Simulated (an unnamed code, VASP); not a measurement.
## One calculation of SiO2, two programs

```
Si O
1.0
     4.95082    0.00000    0.00000
     0.00000    4.95082    0.00000
     0.00000    0.00000    6.88320
Si O
4 8
Cartesian
  1.4895 1.4992 -0.0495
  0.9319 3.9258 1.7973
  3.3885 3.3813 3.4580
  3.9709 1.0003 5.2120
  1.2485 0.5478 1.2035
  1.9993 3.6409 3.0005
  3.7702 4.4241 4.6748
  3.0779 1.3617 6.4119
  3.6316 1.9979 3.8352
  4.3768 3.7928 2.1368
  1.2992 2.9949 0.5110
  0.5207 1.1381 5.6660
```

Change from the starting cell: all atoms moved at random, sigma 0.05 Å a component.

Alike in both runs: task single point; functional LDA; k mesh 4 × 4 × 4; occupations gaussian, width 0.05 eV; no spin polarisation.

|  | VASP | unnamed code |
| --- | --- | --- |
| version | VASP 6.6.1 | unnamed code |
| potentials or method | VASP PAW LDA potentials, release 64 (Si, O) | scalar-relativistic, plane waves, PAW |
| plane-wave cutoff (eV) | 600 | 420 |
| valence electrons in the cell | 64 | 64 |

VASP gave:

| Property | Result |
| --- | --- |
| gap on the k mesh at the Fermi level (eV) | 5.30 |
| least direct gap on the mesh (eV) | 5.30 |
| pressure (GPa) | 4.8 |
| traceless stress, the component that is largest in VASP (GPa) | 6.23 |
| rms of the force components (eV/Å) | 2.817 |

**Question.** Which values does the unnamed code return?

**Answer.** gap on the k mesh at the Fermi level (eV): 5.30; least direct gap on the mesh (eV): 5.30; pressure (GPa): 4.6; traceless stress, the component that is largest in VASP (GPa): 6.13; rms of the force components (eV/Å): 2.801.

LDA's correlation is that of Perdew and Zunger in VASP and of Perdew and Wang (1992) in the unnamed code. Atom by atom the forces differ by 0.032 eV/Å (rms over components).

How long it took:

- unnamed code: 12 s of wall time on 2 threads of an Arm Neoverse V2, started by `dft run input.yaml --threads 2 --pin off --max-ram 5120MiB --backend cpu --events-out ev --progress --plain --runs-dir out`.

Each time is that of a single run on a host shared with other jobs, which can slow it. A run may also have computed things that aren't shown. The unnamed code was a development build. These times show the scale of the cost.
